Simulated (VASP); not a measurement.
The system is BiSCl, a slab with vacuum.

```
Bi S Cl
1.0
     4.03776    0.00000    0.00000
    -2.01888    3.49680    0.00000
     0.00000    0.00000   29.82202
Bi S Cl
1 1 1
Direct
  0.00000 0.00000 0.30562
  0.33333 0.66667 0.35303
  0.66667 0.33333 0.24672
```

Base run:

- Program: VASP 6.6.1
- Functional: PBEsol
- Potentials or basis: VASP PAW PBE potentials, release 64 (Bi_d, S, Cl)
- Cutoff: 400 eV
- k mesh: 6 × 6 × 1
- Occupations: gaussian, width 0.01 eV
- Spin: no spin polarisation

Its results: band gap on the k mesh 1.75 eV (least direct gap 2.05 eV); largest force 0.145 eV/Å.

Problem. After a change of settings the same cell gave: band gap on the k mesh 2.17 eV (least direct gap 2.46 eV); largest force 0.013 eV/Å. Which change was it?
A. occupations from gaussian, width 0.01 eV to fermi-dirac, width 0.5 eV
B. functional from PBEsol to r2SCAN; cutoff from 400 eV to 440 eV; further incar settings from ALGO = Normal; EDIFF = 1e-06; NBANDS = 21; NELMDL = -8 to ALGO = Normal; EDIFF = 1e-06; NBANDS = 21
C. k mesh from 6 × 6 × 1 to 4 × 4 × 1

Solution. B.

Caveats: the PAW data sets were made with another functional, which shifts forces and pressure a little; spin-orbit coupling is left out, which moves the levels of the heavy elements.

Wall times with 3 atoms in the input: PBEsol single point (3 runs), 99 s to 2.7 min each; r2SCAN single point, 13 min. They ran on one MPI rank of Intel Xeon 8259CL. Launch command: `mpirun -np 1 vasp_std > vasp.out`. This isn't a like-for-like benchmark. The hosts were shared with other jobs, which can slow a run.
